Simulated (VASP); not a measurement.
Input of a VASP 6.6.1 run:

INCAR

```
SYSTEM = Ti2Ge
ALGO     = Normal         ! electronic algorithm
EDIFF    = 1E-6           ! SCF threshold, eV
ENCUT    = 520            ! plane-wave cutoff, eV
GGA      = PE             ! functional
ISIF     = 2              ! what is computed and relaxed
ISMEAR   = 0              ! smearing method
LASPH    = .True.         ! aspherical terms in the spheres
LCHARG   = .False.        ! write CHGCAR
LREAL    = .False.        ! projectors in reciprocal space
LWAVE    = .False.        ! write WAVECAR
NBANDS   = 26             ! bands
NELM     = 60             ! most SCF steps
PREC     = Accurate       ! precision mode
SIGMA    = 0.1            ! smearing width, eV
```

Contents of KPOINTS:

```
k-points
0
Gamma
  6 6 6
  0 0 0
```

The input POSCAR:

```
Ti2Ge
1.0
    4.4860321598      0.0000000000      0.0000000000
   -2.2430160799      3.8850178126      0.0000000000
    0.0000000000      0.0000000000      2.7207975215
Ti Ge
2 1
Direct
    0.3333333333      0.6666666667      0.5000000000
    0.6666666667      0.3333333333      0.5000000000
    0.0000000000      0.0000000000      0.0000000000
```

Potentials or basis: VASP PAW PBE potentials, release 64 (Ti_sv, Ge_d).

The run is started by

```bash
$ cat potpaw_PBE.64/Ti_sv/POTCAR potpaw_PBE.64/Ge_d/POTCAR > POTCAR
$ mpirun -np 1 vasp_std > vasp.out
```

Q: Estimate the band gap on the k mesh.

A: Zero (bands 19 and 20 overlap by 0.59 eV).

Q: Predict the pressure.

A: 0.0 GPa.

Stress tensor (GPa, compression positive):
```
 0.12  0.00  0.00
 0.00  0.12  0.00
 0.00  0.00 -0.14
```

Caveat: the k points lie up to 0.38 Å⁻¹ apart, too coarse for converged energies and pressures of a metal.

Run time: the PBE single point behind this (3 atoms in its input) took 19 s on one MPI rank of AMD EPYC 9R45 (Zen 5). The host was shared with other jobs, which can slow a run.
